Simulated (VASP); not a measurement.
Runs of VASP 6.6.1 on Sn. The structure is that of space group I4_1/amd (No. 141), or close to it. The cells are those of the table. 

```tsv
task	cell	cutoff (eV)	gap on the mesh (eV)	pressure (GPa)
electric field gradients	a = 4.381, b = 4.381, c = 4.417 Å, angles 97.0, 97.0, 137.4°, 2 atoms	520	none	2.6
electric field gradients	a = 4.405 Å, angles 97.4, 97.4, 137.8°, 2 atoms	520	none	3.2
single point	a = 4.330 Å, angles 97.4, 97.4, 137.8°, 2 atoms	520	none	(a)
electric field gradients	a = 4.431 Å, angles 97.7, 97.7, 137.0°, 2 atoms	400	none	1.5
```

Alike in all rows: level PBE; potentials or basis VASP PAW PBE potentials, release 64 (Sn_d); no spin polarisation; k mesh 15 × 15 × 15; smearing fermi-dirac 0.05 eV.

Q: Fill in the values left out.

A: (a) 6.8.

Caveats: spin-orbit coupling is left out, which moves the levels of the heavy elements; the cell stands under pressure (at least some runs).

A k mesh can miss the band edges, and the runs leave out spin-orbit coupling on Sn.

A gap of «none» marks levels without a gap at the run's occupations.

Timing: 4 timed runs behind this (inputs of 2 atoms) took 3.7 to 11 min of wall time each, on 1 to 4 MPI ranks of various AMD EPYC and Intel Xeon processors. For example: PBE single point, 3.7 min on one MPI rank. Launch command of the longest: `mpirun -np 4 vasp_std > vasp.out`. The hosts were shared with other jobs, which can slow a run.
